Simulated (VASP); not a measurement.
# MgSe (I-4m2) in VASP: further runs

Runs on MgSe. Level: PBE. Tasks: single point.

Program: VASP 6.6.1. These are calculated values, not measurements. Logs are shortened: lines on timing, memory, paths and dates and some standing lists are left out, and cuts for length are marked.

### Step 1. The cell of the first run

Symmetry: I-4m2, No. 119, tetragonal system. Conventional cell: a = 4.205 Å, b = 4.205 Å, c = 5.709 Å, α = 90.00°, β = 90.00°, γ = 90.00°. Within 3.4 Å of Mg (site symmetry -4m2) lie 4 Se at 2.54 Å. Se (site symmetry -4m2) has 4 Mg at 2.54 Å within 3.4 Å.

### Step 2. Single point, PBE (uniaxial z strain -4.0%)

Input file INCAR:

```
PREC = Accurate
ENCUT = 600
EDIFF = 1E-6
ISMEAR = 0
SIGMA = 0.01
LREAL = F
LASPH = T
NELM = 120
ALGO = Normal
ISIF = 2
LWAVE = F
LCHARG = F
GGA = PE
NBANDS = 11
GGA_COMPAT = F
```

Input file KPOINTS:

```
Automatic mesh
0
Gamma
  4 4 4
```

Input file POSCAR:

```
MgSe
1.0
    0.0000000000      2.9735414862      2.8545998268
    2.9735414862      0.0000000000      2.8545998268
    2.9735414862      2.9735414862      0.0000000000
Mg Se
1 1
Direct
    0.0000000000      0.0000000000      0.0000000000
    0.2500000000      0.2500000000      0.2500000000
```

Potentials or basis: VASP PAW PBE potentials, release 64 (Mg, Se).

Command:

```bash
cat potpaw_PBE.64/Mg/POTCAR potpaw_PBE.64/Se/POTCAR > POTCAR
mpirun -np 1 vasp_std > vasp.out
```

OUTCAR:

```text
PREC = Accurate
   ENCUT = 600
   EDIFF = 1E-6
   ISMEAR = 0
   LREAL = F
   LASPH = T
   NELM = 120
   ISIF = 2
   GGA = PE

 ion  position               nearest neighbor table
   1  0.000  0.000  0.000-   2 2.54   2 2.54   2 2.54   2 2.54
   2  0.250  0.250  0.250-   1 2.54   1 2.54   1 2.54   1 2.54

  LATTYP: Found a body centered tetragonal cell.
 ALAT       =     4.2052226981
 C/A-ratio  =     1.3576450199

  Lattice vectors:

 A1 = (   0.0000000000,  -2.9735414862,  -2.8545998268)
 A2 = (   0.0000000000,   2.9735414862,  -2.8545998268)
 A3 = (   2.9735414862,   0.0000000000,   2.8545998268)

Analysis of symmetry for initial positions (statically):
=====================================================================
 Subroutine PRICEL returns:
 Original cell was already a primitive cell.

 Routine SETGRP: Setting up the symmetry group for a
 body centered tetragonal supercell.

 Subroutine GETGRP returns: Found  8 space group operations
 (whereof  8 operations were pure point group operations)
 out of a pool of 16 trial point group operations.

The static configuration has the point symmetry D_2d.

Analysis of symmetry for dynamics (positions and initial velocities):
=====================================================================
 Subroutine PRICEL returns:
 Original cell was already a primitive cell.

 Routine SETGRP: Setting up the symmetry group for a
 body centered tetragonal supercell.

 Subroutine GETGRP returns: Found  8 space group operations
 (whereof  8 operations were pure point group operations)
 out of a pool of 16 trial point group operations.

The dynamic configuration has the point symmetry D_2d.

 Subroutine INISYM returns: Found  8 space group operations
 (whereof  8 operations are pure point group operations),
 and found     1 'primitive' translations

----------------------------------------------------------------------------------------

                                     Primitive cell

  volume of cell :      50.4805

  direct lattice vectors                    reciprocal lattice vectors
     0.000000000  2.973541486  2.854599827    -0.168149663  0.168149663  0.175155899
     2.973541486  0.000000000  2.854599827     0.168149663 -0.168149663  0.175155899
     2.973541486  2.973541486  0.000000000     0.168149663  0.168149663 -0.175155899

  length of vectors
     4.121976364  4.121976364  4.205222698     0.295344219  0.295344219  0.295344219

  position of ions in fractional coordinates (direct lattice)
     0.000000000  0.000000000  0.000000000
     0.250000000  0.250000000  0.250000000

  ion indices of the primitive-cell ions
   primitive index   ion index
                 1           1
                 2           2

----------------------------------------------------------------------------------------

 KPOINTS: Automatic mesh

Automatic generation of k-mesh.
 Grid dimensions read from file:
 generate k-points for:    4    4    4

 Generating k-lattice:

  Cartesian coordinates                     Fractional coordinates (reciprocal lattice)
    -0.042037416  0.042037416  0.043788975     0.250000000  0.000000000  0.000000000
     0.042037416 -0.042037416  0.043788975     0.000000000  0.250000000  0.000000000
     0.042037416  0.042037416 -0.043788975     0.000000000  0.000000000  0.250000000

  Length of vectors
     0.073836055  0.073836055  0.073836055

  Shift w.r.t. Gamma in fractional coordinates (k-lattice)
     0.000000000  0.000000000  0.000000000

 Subroutine IBZKPT returns following result:
 ===========================================

 Found     13 irreducible k-points:

 Following reciprocal coordinates:
            Coordinates               Weight
  0.000000  0.000000  0.000000      1.000000
  0.250000  0.000000  0.000000      8.000000
  0.500000  0.000000  0.000000      4.000000
  0.250000  0.250000  0.000000      2.000000
  0.500000  0.250000  0.000000      8.000000
 -0.250000  0.250000  0.000000      4.000000
  0.500000  0.500000  0.000000      1.000000
  0.250000  0.000000  0.250000      4.000000
  0.500000  0.000000  0.250000     16.000000
 -0.250000 -0.000000  0.250000      8.000000
 -0.250000  0.500000  0.250000      4.000000
  0.500000  0.000000  0.500000      2.000000
 -0.250000  0.250000  0.500000      2.000000
   k-points           NKPTS =     13   k-points in BZ     NKDIM =     13   number of bands    NBANDS=     11
   number of dos      NEDOS =    301   number of ions     NIONS =      2
   total plane-waves  NPLWV =  46656
   dimension x,y,z NGX =    36 NGY =   36 NGZ =   36
   dimension x,y,z NGXF=    72 NGYF=   72 NGZF=   72
   ions per type =               1   1
   NGX,Y,Z   is equivalent  to a cutoff of  14.52, 14.52, 14.23 a.u.
   NGXF,Y,Z  is equivalent  to a cutoff of  29.04, 29.04, 28.46 a.u.
 SYSTEM =  unknown system
   PREC   = accura    normal or accurate (medium, high low for compatibility)
   ISTART =      0    job   : 0-new  1-cont  2-samecut
   ICHARG =      2    charge: 1-file 2-atom 10-const
   ISPIN  =      1    spin polarized calculation?
   LNONCOLLINEAR =      F non collinear calculations
   LSORBIT =      F    spin-orbit coupling
   LASPH  =      T    aspherical Exc in radial PAW
   ENCUT  =  600.0 eV  44.10 Ry    6.64 a.u.   8.23  8.23  8.40*2*pi/ulx,y,z
   NELM   =    120;   NELMIN=  2; NELMDL= -5     # of ELM steps
   EDIFF  = 0.1E-05   stopping-criterion for ELM
   LREAL  =      F    real-space projection
   EDIFFG = 0.1E-04   stopping-criterion for IOM
   NSW    =      0    number of steps for IOM
   IBRION =     -1    ionic relax: 0-MD 1-quasi-New 2-CG
   NFREE  =      0    steps in history (QN), initial steepest desc. (CG)
   ISIF   =      2    stress and relaxation
   ISYM   =      2    0-nonsym 1-usesym 2-fastsym
   POTIM  = 0.5000    time-step for ionic-motion
   TEBEG  =    0.0;   TEEND  =   0.0 temperature during run
   PSTRESS=    0.0 pullay stress
   NELECT =       8.0000    total number of electrons
   NUPDOWN=      -1.0000    fix difference up-down
   EMIN   =  10.00;   EMAX   =-10.00  energy-range for DOS
   EFERMI =   0.00;   METHOD = LEGACY
   ISMEAR =     0;   SIGMA  =   0.01  broadening in eV -4-tet -1-fermi 0-gaus
   EFERMI_NEDOS =   21; number of points for ismear=-14 and -15
   IALGO  =     38    algorithm
   IMIX   =      4    mixing-type and parameters
[... 45 lines left out ...]
      7       8.1362      0.00000
      8       8.1610      0.00000
      9      10.9639      0.00000
     10      11.6177      0.00000
     11      12.8681      0.00000

 k-point     2 :       0.2500    0.0000    0.0000
  band No.  band energies     occupation
      1     -10.5158      2.00000
      2      -1.1198      2.00000
      3       0.6544      2.00000
      4       0.7992      2.00000
      5       5.2678      0.00000
      6       8.1942      0.00000
      7       8.2588      0.00000
      8       8.5857      0.00000
      9      10.7054      0.00000
     10      10.7847      0.00000
     11      12.0190      0.00000

 k-point     3 :       0.5000    0.0000    0.0000
  band No.  band energies     occupation
      1     -10.1855      2.00000
      2      -2.4222      2.00000
      3       0.4443      2.00000
      4       0.6531      2.00000
      5       5.2582      0.00000
      6       7.7265      0.00000
      7       8.1283      0.00000
      8       9.2761      0.00000
      9      12.7407      0.00000
     10      13.6556      0.00000
     11      14.1031      0.00000

 k-point     4 :       0.2500    0.2500    0.0000
  band No.  band energies     occupation
      1     -10.4020      2.00000
      2      -0.9580      2.00000
      3       0.1893      2.00000
      4       0.1893      2.00000
      5       5.7059      0.00000
      6       6.5492      0.00000
      7       9.1013      0.00000
      8       9.7435      0.00000
      9       9.7435      0.00000
     10      12.0509      0.00000
     11      15.3354      0.00000

 k-point     5 :       0.5000    0.2500    0.0000
  band No.  band energies     occupation
      1     -10.0711      2.00000
      2      -1.9268      2.00000
      3      -0.5013      2.00000
      4      -0.0022      2.00000
      5       5.4966      0.00000
      6       7.3021      0.00000
      7       8.9222      0.00000
      8       9.4949      0.00000
      9      12.0248      0.00000
     10      13.8897      0.00000
     11      15.1245      0.00000

 k-point     6 :      -0.2500    0.2500    0.0000
  band No.  band energies     occupation
      1     -10.2035      2.00000
      2      -1.6824      2.00000
      3      -0.5412      2.00000
      4       0.4137      2.00000
      5       6.4284      0.00000
      6       7.4052      0.00000
      7       8.6479      0.00000
      8       8.9013      0.00000
      9      10.2503      0.00000
     10      12.8089      0.00000
     11      14.4495      0.00000

 k-point     7 :       0.5000    0.5000    0.0000
  band No.  band energies     occupation
      1      -9.9453      2.00000
      2      -2.0007      2.00000
      3      -0.3651      2.00000
      4      -0.3651      2.00000
      5       4.2621      0.00000
      6       5.6615      0.00000
      7      12.2999      0.00000
      8      12.3973      0.00000
      9      12.3973      0.00000
     10      14.7741      0.00000
     11      14.7762      0.00000

 k-point     8 :       0.2500    0.0000    0.2500
  band No.  band energies     occupation
      1     -10.4315      2.00000
      2      -1.0540      2.00000
      3       0.3120      2.00000
      4       0.3444      2.00000
      5       5.5846      0.00000
      6       6.7448      0.00000
      7       8.6846      0.00000
      8       9.6091      0.00000
      9      10.0036      0.00000
     10      12.4207      0.00000
     11      15.0597      0.00000

 k-point     9 :       0.5000    0.0000    0.2500
  band No.  band energies     occupation
      1     -10.1000      2.00000
      2      -1.9639      2.00000
      3      -0.5653      2.00000
      4       0.1823      2.00000
      5       5.6196      0.00000
      6       7.4896      0.00000
      7       8.8207      0.00000
      8       9.7366      0.00000
      9      11.9108      0.00000
     10      13.7853      0.00000
     11      14.7498      0.00000

 k-point    10 :      -0.2500   -0.0000    0.2500
  band No.  band energies     occupation
      1     -10.1983      2.00000
      2      -1.7355      2.00000
      3      -0.6670      2.00000
      4       0.5793      2.00000
      5       6.6178      0.00000
      6       7.4338      0.00000
      7       8.3314      0.00000
      8       9.1015      0.00000
      9      10.3282      0.00000
     10      13.2412      0.00000
     11      14.4217      0.00000

 k-point    11 :      -0.2500    0.5000    0.2500
  band No.  band energies     occupation
      1      -9.9691      2.00000
      2      -1.6397      2.00000
      3      -1.0394      2.00000
      4      -0.5447      2.00000
      5       6.0600      0.00000
      6       8.1460      0.00000
      7       8.4636      0.00000
      8       8.6761      0.00000
      9      12.8568      0.00000
     10      14.1612      0.00000
     11      14.8580      0.00000

 k-point    12 :       0.5000    0.0000    0.5000
  band No.  band energies     occupation
      1     -10.0043      2.00000
      2      -2.1935      2.00000
      3      -0.1751      2.00000
      4      -0.1513      2.00000
      5       4.3501      0.00000
      6       5.9677      0.00000
      7      11.8524      0.00000
      8      12.1309      0.00000
      9      12.9296      0.00000
     10      14.3652      0.00000
     11      14.6353      0.00000

 k-point    13 :      -0.2500    0.2500    0.5000
  band No.  band energies     occupation
      1      -9.9949      2.00000
      2      -1.6582      2.00000
      3      -1.0550      2.00000
      4      -0.5482      2.00000
      5       6.3414      0.00000
      6       8.4491      0.00000
      7       8.8658      0.00000
      8       8.9330      0.00000
      9      12.5241      0.00000
     10      13.7828      0.00000
     11      14.2789      0.00000

------------------------ aborting loop because EDIFF is reached ----------------------------------------

  FORCE on cell =-STRESS in cart. coord.  units (eV):
  Direction    XX          YY          ZZ          XY          YZ          ZX
  --------------------------------------------------------------------------------------
  -------------------------------------------------------------------------------------
  Total        1.0074531      1.0074531      1.1823077      0.0000000      0.0000000      0.0000000
  in kB       31.9751202     31.9751202     37.5247562      0.0000000      0.0000000      0.0000000
  external PRESSURE =      33.8249989 kB  Pullay stress =       0.0000000 kB

 VOLUME and BASIS-vectors are now :
 -----------------------------------------------------------------------------
  energy-cutoff  :      600.00
  volume of cell :       50.48
      direct lattice vectors                 reciprocal lattice vectors
     0.000000000  2.973541486  2.854599827    -0.168149663  0.168149663  0.175155899
     2.973541486  0.000000000  2.854599827     0.168149663 -0.168149663  0.175155899
     2.973541486  2.973541486  0.000000000     0.168149663  0.168149663 -0.175155899

 POSITION                                       TOTAL-FORCE (eV/Angst)
 -----------------------------------------------------------------------------------
      0.00000      0.00000      0.00000        -0.000000     -0.000000     -0.000000
      1.48677      1.48677      1.42730         0.000000      0.000000      0.000000
 -----------------------------------------------------------------------------------
    total drift:                                0.000000      0.000000      0.000000

  FREE ENERGIE OF THE ION-ELECTRON SYSTEM (eV)
  ---------------------------------------------------
  free  energy   TOTEN  =        -7.4619863526 eV

  energy  without entropy=       -7.4619863526  energy(sigma->0) =       -7.46198635
```

It took 7.5 s on 1 thread of AMD EPYC 9R45 (Zen 5), shared host; peak memory 0.17 GiB.

Results:

```
Free energy            : -7.4620 eV
Pressure               : 3.4 GPa
Band gap on the k mesh : 2.74 eV, direct
```

Stress tensor (GPa, compression positive):
```
3.20 0.00 0.00
0.00 3.20 0.00
0.00 0.00 3.75
```

Caveat: the k points lie up to 0.46 Å⁻¹ apart; the cell differs from its parent crystal (uniaxial z strain -4.0%).

### Step 3. Single point, PBE (uniaxial z strain -3.0%)

Input file INCAR:

```
SYSTEM = MgSe
  PREC = Accurate
  ENCUT = 600
  EDIFF = 1E-6
  ISMEAR = 0
  SIGMA = 0.01
  LREAL = .FALSE.
  LASPH = .TRUE.
  NELM = 120
  ALGO = Normal
  ISIF = 2
  LWAVE = .FALSE.
  LCHARG = .FALSE.
  GGA = PE
  NBANDS = 11
  GGA_COMPAT = .FALSE.
```

Input file KPOINTS:

```
regular mesh
0
G
  4 4 4
  0 0 0
```

Input file POSCAR:

```
MgSe
1.0
    0.0000000000      2.9735414862      2.8843352416
    2.9735414862      0.0000000000      2.8843352416
    2.9735414862      2.9735414862      0.0000000000
Mg Se
1 1
Direct
    0.0000000000      0.0000000000      0.0000000000
    0.2500000000      0.2500000000      0.2500000000
```

Potentials or basis: VASP PAW PBE potentials, release 64 (Mg, Se).

Command:

```bash
cat potpaw_PBE.64/Mg/POTCAR potpaw_PBE.64/Se/POTCAR > POTCAR
mpirun -np 1 vasp_std > vasp.out
```

It took 7.3 s on 1 thread of AMD EPYC 9R45 (Zen 5), shared host; peak memory 0.17 GiB.

Results (log left out):

```yaml
Free_energy: -7.4732 eV
Pressure: 2.8 GPa
Band_gap_on_the_k_mesh: 2.71 eV, direct
```

Stress tensor (GPa, compression positive):
```
2.65 0.00 0.00
0.00 2.65 0.00
0.00 0.00 3.11
```

Levels at points of the mesh, in eV from the valence-band top:
| k point | band 2 | band 3 | band 4 | band 5 | band 6 | band 7 |
| --- | --- | --- | --- | --- | --- | --- |
| (0.00, 0.00, 0.00) | -0.08 | -0.08 | 0.00 | 2.71 | 7.12 | 7.12 |
| (0.50, 0.00, 0.00) | -3.37 | -0.51 | -0.35 | 4.25 | 6.78 | 7.07 |
| (0.50, 0.50, 0.00) | -2.99 | -1.30 | -1.30 | 3.30 | 4.72 | 11.15 |
| (0.50, 0.00, 0.50) | -3.13 | -1.16 | -1.14 | 3.37 | 4.94 | 10.82 |

Caveat: the k points lie up to 0.46 Å⁻¹ apart; the cell differs from its parent crystal (uniaxial z strain -3.0%).

### Step 4. Single point, PBE (uniaxial z strain -4.0%)

Input file INCAR:

```
  PREC = Accurate
  ENCUT = 600
  EDIFF = 1E-6
  ISMEAR = -1
  SIGMA = 0.02
  LREAL = F
  LASPH = T
  NELM = 120
  ALGO = Normal
  ISIF = 2
  LWAVE = F
  LCHARG = F
  GGA = PE
  NBANDS = 11
  GGA_COMPAT = F
```

Input file KPOINTS:

```
regular mesh
0
Gamma
  8 8 8
```

Input file POSCAR:

```
MgSe
1.0
    0.0000000000      2.9735414862      2.8545998268
    2.9735414862      0.0000000000      2.8545998268
    2.9735414862      2.9735414862      0.0000000000
Mg Se
1 1
Direct
    0.0000000000      0.0000000000      0.0000000000
    0.2500000000      0.2500000000      0.2500000000
```

Command:

```bash
cat potpaw_PBE.64/Mg/POTCAR potpaw_PBE.64/Se/POTCAR > POTCAR
mpirun -np 1 vasp_std > vasp.out
```

It took 24 s on 1 thread of AMD EPYC 9R45 (Zen 5), shared host; peak memory 0.2 GiB.

The run converged. Its results:

| Property | Result |
| --- | --- |
| Free energy | -7.4852 eV |
| Pressure | 3.3 GPa |
| Band gap on the k mesh | 2.74 eV, direct |

Stress tensor (GPa, compression positive):
```
3.08 0.00 0.00
0.00 3.08 0.00
0.00 0.00 3.60
```

Levels at points of the mesh, in eV from the valence-band top:
```
           k point  band 2  band 3  band 4  band 5  band 6  band 7
(0.00, 0.00, 0.00)   -0.10   -0.10    0.00    2.74    7.14    7.14
(0.50, 0.00, 0.00)   -3.42   -0.56   -0.35    4.26    6.73    7.14
(0.50, 0.50, 0.00)   -3.00   -1.36   -1.36    3.27    4.67   11.30
(0.50, 0.00, 0.50)   -3.19   -1.17   -1.15    3.36    4.98   10.85
```

Caveat: the cell differs from its parent crystal (uniaxial z strain -4.0%).

### Step 5. Single point, PBE (uniaxial z strain -3.0%)

Input file INCAR:

```
ALGO = Normal
EDIFF = 1E-6
ENCUT = 600
GGA = PE
GGA_COMPAT = False
ISIF = 2
ISMEAR = -1
LASPH = True
LCHARG = True
LELF = True
LREAL = False
LVHAR = True
LWAVE = False
NBANDS = 11
NELM = 120
PREC = Accurate
SIGMA = 0.02
```

Input file KPOINTS:

```
k-points
0
Gamma
  8 8 8
```

Input file POSCAR:

```
MgSe
1.0
    0.0000000000      2.9735414862      2.8843352416
    2.9735414862      0.0000000000      2.8843352416
    2.9735414862      2.9735414862      0.0000000000
Mg Se
1 1
Direct
    0.0000000000      0.0000000000      0.0000000000
    0.2500000000      0.2500000000      0.2500000000
```

Command:

```bash
cat potpaw_PBE.64/Mg/POTCAR potpaw_PBE.64/Se/POTCAR > POTCAR
mpirun -np 1 vasp_std > vasp.out
```

It took 26 s on 1 thread of AMD EPYC 9R45 (Zen 5), shared host; peak memory 0.2 GiB.

It converged, with:

| Item | Value |
| --- | --- |
| Free energy | -7.4960 eV |
| Pressure | 2.7 GPa |
| Band gap on the k mesh | 2.72 eV, direct |

Stress tensor (GPa, compression positive):
```
2.54 0.00 0.00
0.00 2.54 0.00
0.00 0.00 2.97
```

Levels at points of the mesh, in eV from the valence-band top:
| k point | band 1 | band 2 | band 3 | band 4 | band 5 | band 6 | band 7 | band 8 | band 9 |
| --- | --- | --- | --- | --- | --- | --- | --- | --- | --- |
| (0.00, 0.00, 0.00) | -11.75 | -0.08 | -0.08 | 0.00 | 2.72 | 7.14 | 7.14 | 7.15 | 10.05 |
| (0.50, 0.00, 0.00) | -11.15 | -3.36 | -0.51 | -0.35 | 4.26 | 6.79 | 7.08 | 8.25 | 11.71 |
| (0.50, 0.50, 0.00) | -10.93 | -2.98 | -1.30 | -1.30 | 3.31 | 4.73 | 11.15 | 11.37 | 11.37 |
| (0.50, 0.00, 0.50) | -10.97 | -3.12 | -1.16 | -1.14 | 3.38 | 4.95 | 10.82 | 11.17 | 11.77 |

Caveat: the cell differs from its parent crystal (uniaxial z strain -3.0%).

### Step 6. Overview

```tsv
cell	k mesh	smearing	gap on the mesh (eV)	pressure (GPa)
a = 4.122, b = 4.122, c = 4.205 Å, angles 59.3, 59.3, 61.3°, 2 atoms	4 × 4 × 4	gaussian 0.01 eV	2.74	3.4
a = 4.143, b = 4.143, c = 4.205 Å, angles 59.5, 59.5, 61.0°, 2 atoms	4 × 4 × 4	gaussian 0.01 eV	2.71	2.8
a = 4.122, b = 4.122, c = 4.205 Å, angles 59.3, 59.3, 61.3°, 2 atoms	8 × 8 × 8	fermi-dirac 0.02 eV	2.74	3.3
a = 4.143, b = 4.143, c = 4.205 Å, angles 59.5, 59.5, 61.0°, 2 atoms	8 × 8 × 8	fermi-dirac 0.02 eV	2.72	2.7
```

Alike in all rows: task single point; level PBE; potentials or basis VASP PAW PBE potentials, release 64 (Mg, Se); no spin polarisation; cutoff (eV) 600.

Caveats: some runs use coarse meshes.

Absolute energies hang on the potentials; compare differences alone.
